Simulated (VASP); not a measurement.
Wanted: the native input for a VASP 6.6.1 run.

```yaml
Task: single point
Functional: PBEsol
Dispersion: D4
Potentials_or_basis: VASP PAW PBE potentials, release 64 (B, As)
Cutoff: 420 eV
k_mesh: 12 × 12 × 1
Occupations: gaussian, width 0.04 eV
Spin: no spin polarisation
Dipole_correction: yes
Further_INCAR_settings: ALGO = Normal; EDIFF = 1e-06; NBANDS = 11; NELMDL = -8
```

The structure of BAs lies in POSCAR:

```
BAs
1.0
    3.4109883559      0.0000000000      0.0000000000
   -1.7054941779      2.9540025682      0.0000000000
    0.0000000000      0.0000000000     21.8400000000
B As
1 1
Direct
    0.3333333333      0.6666666667      0.6734806294
    0.6666666667      0.3333333333      0.6726668628
```

These files were run (other wordings do the same):

INCAR

```
  PREC = Accurate
  ENCUT = 420
  EDIFF = 1E-6
  ISMEAR = 0
  SIGMA = 0.04
  LREAL = False
  LASPH = True
  NELM = 120
  ALGO = Normal
  ISIF = 2
  LWAVE = False
  LCHARG = False
  LDIPOL = True
  IDIPOL = 3
  DIPOL = 0.5 0.5 0.673
  GGA = PS
  IVDW = 13
  NBANDS = 11
  GGA_COMPAT = False
  NELMDL = -8
```

KPOINTS

```
Automatic mesh
0
Gamma
  12 12 1
```

Potentials or basis: VASP PAW PBE potentials, release 64 (B, As).

Command:

```sh
$ cat potpaw_PBE.64/B/POTCAR potpaw_PBE.64/As/POTCAR > POTCAR
$ mpirun -np 1 vasp_std > vasp.out
```

It gave:

```json
{"Largest force": "0.026 eV/Å", "Band gap on the k mesh": "0.77 eV", "Dispersion energy per atom": "-0.072 eV"}
```

Caveat: semilocal functionals underestimate gaps, and a narrow one can read as zero; the PAW data sets were made with another functional, which shifts forces and pressure a little.

Wall time 73 s on 1 thread of Intel Xeon 8481C, on a shared host, peak memory 0.27 GiB.
